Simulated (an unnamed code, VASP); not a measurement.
**Na in VASP and in the unnamed code**

File INCAR:

```
SYSTEM = Na
PREC = Accurate ; ENCUT = 500
EDIFF = 1E-7 ; ISMEAR = 0
SIGMA = 0.1 ; LREAL = .False.
LASPH = .True. ; NELM = 120
ALGO = Normal ; ISIF = 3
LWAVE = .False. ; LCHARG = .False.
GGA = PE ; IVDW = 12
IBRION = 2 ; NSW = 80
EDIFFG = -0.01 ; GGA_COMPAT = .False.
NELMIN = 4
```

Contents of KPOINTS:

```
regular mesh
0
Gamma
  14 14 14
  0 0 0
```

The input POSCAR:

```
Na
1.0
    0.0000000000      2.5736067992      2.5736067992
    2.5736067992      0.0000000000      2.5736067992
    2.5736067992      2.5736067992      0.0000000000
Na
1
Direct
    0.0000000000      0.0000000000      0.0000000000
```

Input for the unnamed code:

```yaml
crystal:
  lattice:
    - [0.0, 2.5736067992, 2.5736067992]
    - [2.5736067992, 0.0, 2.5736067992]
    - [2.5736067992, 2.5736067992, 0.0]
  atoms:
    - { symbol: Na, position: [0.0, 0.0, 0.0] }
basis:
  ecutwfc: 420
kpoints:
  mp_grid: { grid: [14, 14, 14] }
hamiltonian:
  xc: pbe
  dispersion: d3bj
scf:
  occupations: { method: gaussian, width: 0.1 }
output:
  forces: true
  stress: true
  eigenvalues: true
relax:
  adjacent_minimum: "off"
  f_tol: 0.01
  max_steps: 60
  cell: { stress_tol: 0.1 }
```

Alike in both runs: task relaxation of cell and atoms; functional PBE; dispersion D3(BJ); k mesh 14 × 14 × 14; occupations gaussian, width 0.1 eV; no spin polarisation.

|  | VASP | unnamed code |
| --- | --- | --- |
| version | VASP 6.6.1 | unnamed code |
| potentials or method | VASP PAW PBE potentials, release 64 (Na_pv) | scalar-relativistic, plane waves, PAW |
| plane-wave cutoff (eV) | 500 | 420 |
| valence electrons in the cell | 7 | 9 |

|  | VASP | unnamed code | unnamed code less VASP |
| --- | --- | --- | --- |
| gap on the k mesh at the Fermi level, each at its own relaxed structure (eV) | none | none | - |
| relaxed volume (Å³/atom) | 34.09 | 34.09 | 0.000 |
| relaxed length of the cell vector where the two differ most in proportion (Å) | 3.640 | 3.640 | 0.0000 |

A gap of «none» marks a metal or a gap that the smearing closes. VASP's potentials hold 7 valence electrons a cell and the unnamed code's 9, so a difference there can come from the potentials and not from the codes.

Noted on VASP's run: the relaxation stopped at its first step, so nothing moved.

Time and hardware:

|  | VASP | unnamed code |
| --- | --- | --- |
| wall time | not given | 6.4 s |
| run on | 1 core | 1 thread |
| processor | Intel Xeon 8259CL | not recorded |
| launch command | `mpirun -np 1 vasp_std > vasp.out` | `dft run input.yaml --threads 1 --pin off --max-ram 1331MiB --backend cpu --events-out ev --progress --plain --runs-dir out` |

Each time is that of a single run on a shared host, so it is rough. The unnamed code's time covers its whole relaxation, of 2 steps. The unnamed code was a development build.
